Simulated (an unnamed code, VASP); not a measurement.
**GaP: VASP beside the unnamed code**

The input INCAR:

```
SYSTEM = GaP
PREC = Accurate
ENCUT = 520
EDIFF = 1E-7
ISMEAR = -1
SIGMA = 0.02
LREAL = .FALSE.
LASPH = .TRUE.
NELM = 60
ALGO = Normal
ISIF = 2
LWAVE = .FALSE.
LCHARG = .FALSE.
LDIPOL = .TRUE.
IDIPOL = 3
DIPOL = 0.5 0.5 0.500
GGA = PE
NBANDS = 16
```

File KPOINTS:

```
regular mesh
0
G
  8 6 1
  0 0 0
```

POSCAR

```
GaP
1.0
    3.8933171705      0.0000000000      0.0000000000
    0.0000000000      5.5059819451      0.0000000000
    0.0000000000      0.0000000000     13.0000000000
Ga P
1 1
Direct
    0.2500000000      0.1250000000      0.5000000000
    0.7500000000      0.8750000000      0.5000000000
```

Input for the unnamed code:

```yaml
crystal:
  lattice:
    - [3.8933171705, 0.0, 0.0]
    - [0.0, 5.5059819451, 0.0]
    - [0.0, 0.0, 13.0]
  atoms:
    - { symbol: Ga, position: [0.25, 0.125, 0.5] }
    - { symbol: P, position: [0.75, 0.875, 0.5] }
kpoints:
  mp_grid: { grid: [8, 6, 1] }
scf:
  occupations: { method: fermi_dirac, width: 0.02 }
hamiltonian:
  xc: pbe
  pseudopotentials: { kind: all_electron, lapw: { basis_error: 0.001 } }
output:
  forces: true
  stress: true
  eigenvalues: true
efield:
  axis: 3
  amplitude: 0
  dipole_correction: true
```

Alike in both runs: task single point; functional PBE; k mesh 8 × 6 × 1; occupations fermi-dirac, width 0.02 eV; no spin polarisation.

|  | VASP | unnamed code |
| --- | --- | --- |
| version | VASP 6.6.1 | unnamed code |
| potentials or method | VASP PAW PBE potentials, release 64 (Ga_d, P), cutoff 520 eV | all-electron LAPW, scalar-relativistic |

The unnamed code gave:

```
rms of the force components (eV/Å) : 1.028
```

Task: What did VASP give for the same quantities?

Result: rms of the force components (eV/Å): 1.029.

Atom by atom the forces differ by 0.001 eV/Å (rms over components). The unnamed code ran all-electron here, and VASP with PAW potentials.

Cost of the runs:

|  | VASP | unnamed code |
| --- | --- | --- |
| wall time | not given | 36 s |
| run on | 1 core | 1 thread |
| processor | AMD EPYC 7R13 (Zen 3) | Intel Xeon Platinum 8488C (Sapphire Rapids) |
| launch command | `mpirun -np 1 vasp_std > vasp.out` | `dft run input.yaml --threads 1 --pin off --max-ram 3584MiB --backend cpu --events-out ev --progress --plain --runs-dir out` |

Each time is that of a single run on a host shared with other jobs, which can slow it. A run may also have computed things that aren't shown. The unnamed code was a development build. These times show the scale of the cost.
